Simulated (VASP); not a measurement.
# Cl (Fm-3m) in VASP: further runs

The runs below take Cl through single point, relaxation of cell and atoms, with LDA.

All numbers are computed with VASP 6.6.1; they aren't measurements. Logs are shortened: lines on timing, memory, paths and dates and some standing lists are left out, and cuts for length are marked.

**1. The cell of the first run**

Symmetry: Fm-3m, No. 225, cubic system. The conventional cell has a = 4.175 Å, b = 4.175 Å, c = 4.175 Å, α = 90.00°, β = 90.00°, γ = 90.00°. Within 3.9 Å of Cl (site symmetry m-3m) lie 12 Cl at 2.95 Å.

**2. Single point, LDA**

Input file INCAR:

```
  PREC = Accurate
  ENCUT = 500
  EDIFF = 1E-6
  ISMEAR = -1
  SIGMA = 0.1
  LREAL = False
  LASPH = True
  NELM = 120
  ALGO = Normal
  ISIF = 2
  LWAVE = False
  LCHARG = False
  NBANDS = 10
  GGA_COMPAT = False
```

Input file KPOINTS:

```
Automatic mesh
0
Gamma
  15 15 15
```

Input file POSCAR:

```
Cl
1.0
    0.0000000000      2.0873890683      2.0873890683
    2.0873890683      0.0000000000      2.0873890683
    2.0873890683      2.0873890683      0.0000000000
Cl
1
Direct
    0.0000000000      0.0000000000      0.0000000000
```

Potentials or basis: VASP PAW LDA potentials, release 64 (Cl).

The run is started by

```
cat potpaw_LDA.64/Cl/POTCAR > POTCAR
mpirun -np 1 vasp_std > vasp.out
```

OUTCAR:

```text
PREC = Accurate
   ENCUT = 500
   EDIFF = 1E-6
   ISMEAR = -1
   LREAL = False
   LASPH = True
   NELM = 120
   ISIF = 2

 ion  position               nearest neighbor table
   1  0.000  0.000  0.000-

  LATTYP: Found a face centered cubic cell.
 ALAT       =     4.1747781366

  Lattice vectors:

 A1 = (   0.0000000000,   2.0873890683,   2.0873890683)
 A2 = (   2.0873890683,   0.0000000000,   2.0873890683)
 A3 = (   2.0873890683,   2.0873890683,   0.0000000000)

Analysis of symmetry for initial positions (statically):
=====================================================================
 Subroutine PRICEL returns:
 Original cell was already a primitive cell.

 Routine SETGRP: Setting up the symmetry group for a
 face centered cubic supercell.

 Subroutine GETGRP returns: Found 48 space group operations
 (whereof 48 operations were pure point group operations)
 out of a pool of 48 trial point group operations.

The static configuration has the point symmetry O_h .

Analysis of symmetry for dynamics (positions and initial velocities):
=====================================================================
 Subroutine PRICEL returns:
 Original cell was already a primitive cell.

 Routine SETGRP: Setting up the symmetry group for a
 face centered cubic supercell.

 Subroutine GETGRP returns: Found 48 space group operations
 (whereof 48 operations were pure point group operations)
 out of a pool of 48 trial point group operations.

The dynamic configuration has the point symmetry O_h .

 Subroutine INISYM returns: Found 48 space group operations
 (whereof 48 operations are pure point group operations),
 and found     1 'primitive' translations

----------------------------------------------------------------------------------------

                                     Primitive cell

  volume of cell :      18.1903

  direct lattice vectors                    reciprocal lattice vectors
     0.000000000  2.087389068  2.087389068    -0.239533687  0.239533687  0.239533687
     2.087389068  0.000000000  2.087389068     0.239533687 -0.239533687  0.239533687
     2.087389068  2.087389068  0.000000000     0.239533687  0.239533687 -0.239533687

  length of vectors
     2.952013930  2.952013930  2.952013930     0.414884516  0.414884516  0.414884516

  position of ions in fractional coordinates (direct lattice)
     0.000000000  0.000000000  0.000000000

  ion indices of the primitive-cell ions
   primitive index   ion index
                 1           1

----------------------------------------------------------------------------------------

 KPOINTS: Automatic mesh

Automatic generation of k-mesh.
 Grid dimensions read from file:
 generate k-points for:   15   15   15

 Generating k-lattice:

  Cartesian coordinates                     Fractional coordinates (reciprocal lattice)
    -0.015968912  0.015968912  0.015968912     0.066666667  0.000000000  0.000000000
     0.015968912 -0.015968912  0.015968912     0.000000000  0.066666667  0.000000000
     0.015968912  0.015968912 -0.015968912     0.000000000  0.000000000  0.066666667

  Length of vectors
     0.027658968  0.027658968  0.027658968

  Shift w.r.t. Gamma in fractional coordinates (k-lattice)
     0.000000000  0.000000000  0.000000000

 Subroutine IBZKPT returns following result:
 ===========================================

 Found    120 irreducible k-points:

 Following reciprocal coordinates:
            Coordinates               Weight
  0.000000  0.000000  0.000000      1.000000
  0.066667  0.000000  0.000000      8.000000
  0.133333  0.000000  0.000000      8.000000
  0.200000  0.000000  0.000000      8.000000
  0.266667  0.000000  0.000000      8.000000
  0.333333  0.000000  0.000000      8.000000
[... 16 lines left out ...]
  0.133333  0.133333  0.000000      6.000000
  0.200000  0.133333  0.000000     24.000000
 [... further k-points ...]
   k-points           NKPTS =    120   k-points in BZ     NKDIM =    120   number of bands    NBANDS=     10
   number of dos      NEDOS =    301   number of ions     NIONS =      1
   total plane-waves  NPLWV =  13824
   dimension x,y,z NGX =    24 NGY =   24 NGZ =   24
   dimension x,y,z NGXF=    48 NGYF=   48 NGZF=   48
   ions per type =               1
   NGX,Y,Z   is equivalent  to a cutoff of  13.52, 13.52, 13.52 a.u.
   NGXF,Y,Z  is equivalent  to a cutoff of  27.03, 27.03, 27.03 a.u.
 SYSTEM =  unknown system
   PREC   = accura    normal or accurate (medium, high low for compatibility)
   ISTART =      0    job   : 0-new  1-cont  2-samecut
   ICHARG =      2    charge: 1-file 2-atom 10-const
   ISPIN  =      1    spin polarized calculation?
   LNONCOLLINEAR =      F non collinear calculations
   LSORBIT =      F    spin-orbit coupling
   LASPH  =      T    aspherical Exc in radial PAW
   ENCUT  =  500.0 eV  36.75 Ry    6.06 a.u.   5.38  5.38  5.38*2*pi/ulx,y,z
   NELM   =    120;   NELMIN=  2; NELMDL= -5     # of ELM steps
   EDIFF  = 0.1E-05   stopping-criterion for ELM
   LREAL  =      F    real-space projection
   EDIFFG = 0.1E-04   stopping-criterion for IOM
   NSW    =      0    number of steps for IOM
   IBRION =     -1    ionic relax: 0-MD 1-quasi-New 2-CG
   NFREE  =      0    steps in history (QN), initial steepest desc. (CG)
   ISIF   =      2    stress and relaxation
   ISYM   =      2    0-nonsym 1-usesym 2-fastsym
   POTIM  = 0.5000    time-step for ionic-motion
   TEBEG  =    0.0;   TEEND  =   0.0 temperature during run
   PSTRESS=    0.0 pullay stress
   NELECT =       7.0000    total number of electrons
   NUPDOWN=      -1.0000    fix difference up-down
   EMIN   =  10.00;   EMAX   =-10.00  energy-range for DOS
   EFERMI =   0.00;   METHOD = LEGACY
   ISMEAR =    -1;   SIGMA  =   0.10  broadening in eV -4-tet -1-fermi 0-gaus
   EFERMI_NEDOS =   21; number of points for ismear=-14 and -15
   IALGO  =     38    algorithm
   IMIX   =      4    mixing-type and parameters
     AMIX     =   0.40;   BMIX     =  1.00
     AMIX_MAG =   1.60;   BMIX_MAG =  1.00
  volume/ion in A,a.u.               =      18.19       122.75
  Fermi-wavevector in a.u.,A,eV,Ry     =   1.190769  2.250227 19.292113  1.417930
  Thomas-Fermi vector in A             =   2.326846
   LORBIT       =      0    0 simple, 1 ext, 2 COOP (PROOUT), +10 PAW based schemes
   GGA     = CA    functional components
   LHFCALC =     F    Hartree Fock is set to
   AEXX    =    0.0000 exact exchange contribution
   IVDW    =     0    specifies the selected vdW correction
   LEPSILON=     F    determine dielectric tensor
   LRPA    =     F    only Hartree local field effects (RPA)
 non-spin polarized calculation
  energy-cutoff  :      500.00
  volume of cell :       18.19
 maximum number of plane-waves:       483
 NGX is ok and might be reduce to    24

 number of electron       7.0000000 magnetization

 Free energy of the ion-electron system (eV)
  ---------------------------------------------------
  ext. energy  EPLUGINS =         0.00000000
  ---------------------------------------------------
  free energy    TOTEN  =        -1.58942000 eV

  energy without entropy =       -1.54272910  energy(sigma->0) =       -1.56607455

 E-fermi :   3.4801     XC(G=0): -10.7190

 val. band max:        3.4729122741   @ k =  -0.3333   0.2000   0.0667
 cond. band min:       3.4822037962   @ k =   0.4000   0.2000   0.0667
 fundamental gap:      0.0092915221
 Fermi energy:         3.4801152158

 k-point     1 :       0.0000    0.0000    0.0000
  band No.  band energies     occupation
      1     -12.8984      2.00000
      2       4.5495      0.00005
      3       4.5495      0.00005
      4       4.5495      0.00005
      5      14.2546      0.00000
      6      17.3833      0.00000
      7      17.3833      0.00000
      8      17.3833      0.00000
      9      21.9566      0.00000
     10      21.9566      0.00000

 k-point     2 :       0.0667    0.0000    0.0000
  band No.  band energies     occupation
      1     -12.8249      2.00000
      2       4.1726      0.00196
      3       4.5102      0.00007
      4       4.5102      0.00007
      5      14.5365      0.00000
      6      17.1411      0.00000
      7      17.5122      0.00000
      8      17.5122      0.00000
      9      21.6966      0.00000
     10      21.6966      0.00000

 k-point     3 :       0.1333    0.0000    0.0000
  band No.  band energies     occupation
      1     -12.6087      2.00000
      2       3.1997      1.88579
      3       4.4029      0.00020
      4       4.4029      0.00020
      5      14.9854      0.00000
      6      16.9286      0.00000
      7      17.8103      0.00000
      8      17.8103      0.00000
      9      21.2069      0.00000
     10      21.2069      0.00000

 k-point     4 :       0.2000    0.0000    0.0000
  band No.  band energies     occupation
      1     -12.2643      2.00000
      2       1.9217      2.00000
      3       4.2534      0.00088
      4       4.2534      0.00088
      5      14.7780      0.00000
      6      17.6464      0.00000
      7      17.9667      0.00000
      8      17.9667      0.00000
      9      21.0887      0.00000
     10      21.0887      0.00000

 k-point     5 :       0.2667    0.0000    0.0000
  band No.  band energies     occupation
      1     -11.8211      2.00000
      2       0.5745      2.00000
      3       4.0934      0.00433
      4       4.0934      0.00433
      5      14.2535      0.00000
      6      17.7176      0.00000
      7      17.7176      0.00000
      8      18.8639      0.00000
      9      21.7389      0.00000
     10      21.7389      0.00000

 k-point     6 :       0.3333    0.0000    0.0000
  band No.  band energies     occupation
      1     -11.3317      2.00000
      2      -0.6674      2.00000
      3       3.9503      0.01799
      4       3.9503      0.01799
      5      13.7881      0.00000
      6      17.2883      0.00000
      7      17.2883      0.00000
      8      19.9713      0.00000
      9      22.9369      0.00000
     10      22.9369      0.00000
[... 183 lines left out ...]
 k-point    21 :      -0.1333    0.0667    0.0000
  band No.  band energies     occupation
      1     -12.4445      2.00000
      2       2.7123      1.99907
      3       4.0124      0.00971
      4       4.4536      0.00012
      5      15.2937      0.00000
      6      16.6117      0.00000
      7      17.9596      0.00000
      8      18.1477      0.00000
      9      20.2854      0.00000
     10      21.7971      0.00000

 k-point    22 :      -0.0667    0.0667    0.0000
  band No.  band energies     occupation
      1     -12.7038      2.00000
      2       3.7013      0.19733
      3       4.2701      0.00074
      4       4.5237      0.00006
      5      14.9342      0.00000
      6      16.7401      0.00000
      7      17.6449      0.00000
      8      17.8773      0.00000
      9      20.9625      0.00000
     10      21.7708      0.00000

 k-point    23 :       0.1333    0.1333    0.0000
  band No.  band energies     occupation
      1     -12.5119      2.00000
      2       3.3559      1.55195
      3       4.0557      0.00631
      4       4.0557      0.00631
      5      15.4385      0.00000
      6      15.7583      0.00000
      7      18.4329      0.00000
      8      18.4329      0.00000
      9      19.6263      0.00000
     10      22.4034      0.00000

 k-point    24 :       0.2000    0.1333    0.0000
  band No.  band energies     occupation
      1     -12.2573      2.00000
      2       2.5288      1.99985
      3       3.8357      0.05553
      4       3.9092      0.02703
      5      15.2128      0.00000
      6      15.7814      0.00000
      7      18.3386      0.00000
      8      18.8896      0.00000
      9      19.8392      0.00000
     10      22.5546      0.00000

 [... further k-points ...]

------------------------ aborting loop because EDIFF is reached ----------------------------------------

  FORCE on cell =-STRESS in cart. coord.  units (eV):
  Direction    XX          YY          ZZ          XY          YZ          ZX
  --------------------------------------------------------------------------------------
  -------------------------------------------------------------------------------------
  Total       -0.0147206     -0.0147206     -0.0147206     -0.0000000      0.0000000      0.0000000
  in kB       -1.2965696     -1.2965696     -1.2965696     -0.0000000      0.0000000      0.0000000
  external PRESSURE =      -1.2965696 kB  Pullay stress =       0.0000000 kB

 VOLUME and BASIS-vectors are now :
 -----------------------------------------------------------------------------
  energy-cutoff  :      500.00
  volume of cell :       18.19
      direct lattice vectors                 reciprocal lattice vectors
     0.000000000  2.087389068  2.087389068    -0.239533687  0.239533687  0.239533687
     2.087389068  0.000000000  2.087389068     0.239533687 -0.239533687  0.239533687
     2.087389068  2.087389068  0.000000000     0.239533687  0.239533687 -0.239533687

 POSITION                                       TOTAL-FORCE (eV/Angst)
 -----------------------------------------------------------------------------------
      0.00000      0.00000      0.00000         0.000000      0.000000      0.000000
 -----------------------------------------------------------------------------------
    total drift:                                0.000000      0.000000      0.000000

  FREE ENERGIE OF THE ION-ELECTRON SYSTEM (eV)
  ---------------------------------------------------
  free  energy   TOTEN  =        -1.5894199955 eV

  energy  without entropy=       -1.5427290991  energy(sigma->0) =       -1.56607455
```

Wall time 9.8 s (1 thread of Intel Xeon 8481C, shared host); peak memory 0.13 GiB.

What came out:

| Item | Value |
| --- | --- |
| Free energy | -1.5894 eV |
| Pressure | -0.1 GPa |
| Band gap on the k mesh | zero (an odd number of electrons rules out a gap without spin polarisation) |

Caveat: an odd number of electrons without spin polarisation forces a metal; a magnetic or distorted state may lie lower.

**3. Single point, LDA (11.19 Å³/atom)**

This run uses another cell than the first one, of 11.19 Å³/atom.

Input file INCAR:

```
PREC = Accurate
ENCUT = 500
EDIFF = 1E-6
ISMEAR = -1
SIGMA = 0.1
LREAL = False
LASPH = True
NELM = 120
ALGO = Normal
ISIF = 2
LWAVE = False
LCHARG = False
NBANDS = 10
GGA_COMPAT = False
```

Input file KPOINTS:

```
Automatic mesh
0
Gamma
  17 17 17
```

Input file POSCAR:

```
Cl
1.0
    0.0000000000      1.7751229681      1.7751229681
    1.7751229681      0.0000000000      1.7751229681
    1.7751229681      1.7751229681      0.0000000000
Cl
1
Direct
    0.0000000000      0.0000000000      0.0000000000
```

Potentials or basis: VASP PAW LDA potentials, release 64 (Cl).

The run is started by

```
cat potpaw_LDA.64/Cl/POTCAR > POTCAR
mpirun -np 1 vasp_std > vasp.out
```

Run time: 11 s. Hardware: 1 thread of Intel Xeon (Emerald Rapids), shared host; peak memory 0.12 GiB.

The run converged. Its results:

```
Free energy            : -0.4566 eV
Pressure               : 80.1 GPa
Band gap on the k mesh : zero (an odd number of electrons rules out a gap without spin polarisation)
```

Levels at points of the mesh, in eV from the Fermi level:
```csv
k point,band 1,band 2,band 3,band 4,band 5,band 6,band 7,band 8
"(0.00, 0.00, 0.00)",-22.10,2.49,2.49,2.49,13.32,13.32,13.32,17.40
```

Caveat: the cell stands under pressure; an odd number of electrons without spin polarisation forces a metal; a magnetic or distorted state may lie lower.

**4. Single point, LDA**

This run uses another cell than the first one, of 11.18 Å³/atom.

Edit INCAR of step 3 so:

```diff
@@ -12,2 +12,3 @@
 LCHARG = False
+GGA = CA
 NBANDS = 10
```

KPOINTS is that of step 3.

Input file POSCAR:

```
Cl
1.0
    0.0000000000      1.7745583052      1.7745583052
    1.7745583052      0.0000000000      1.7745583052
    1.7745583052      1.7745583052      0.0000000000
Cl
1
Direct
    0.0000000000      0.0000000000      0.0000000000
```

The run is started by

```
cat potpaw_LDA.64/Cl/POTCAR > POTCAR
mpirun -np 1 vasp_std > vasp.out
```

Wall time 19 s (1 thread of Intel Xeon 8481C, shared host); peak memory 0.12 GiB.

It converged, with:

```
Free energy            : -0.4513 eV
Pressure               : 80.5 GPa
Band gap on the k mesh : zero (an odd number of electrons rules out a gap without spin polarisation)
```

Levels at points of the mesh, in eV from the Fermi level:
| k point | band 1 | band 2 | band 3 | band 4 | band 5 | band 6 | band 7 | band 8 | band 9 |
| --- | --- | --- | --- | --- | --- | --- | --- | --- | --- |
| (0.00, 0.00, 0.00) | -22.11 | 2.49 | 2.49 | 2.49 | 13.32 | 13.32 | 13.32 | 17.42 | 20.23 |

Caveat: the cell stands under pressure; an odd number of electrons without spin polarisation forces a metal; a magnetic or distorted state may lie lower.

[end of part 1 of 2]

The gap in the log of VASP goes by the Fermi energy; the results here count the filled bands.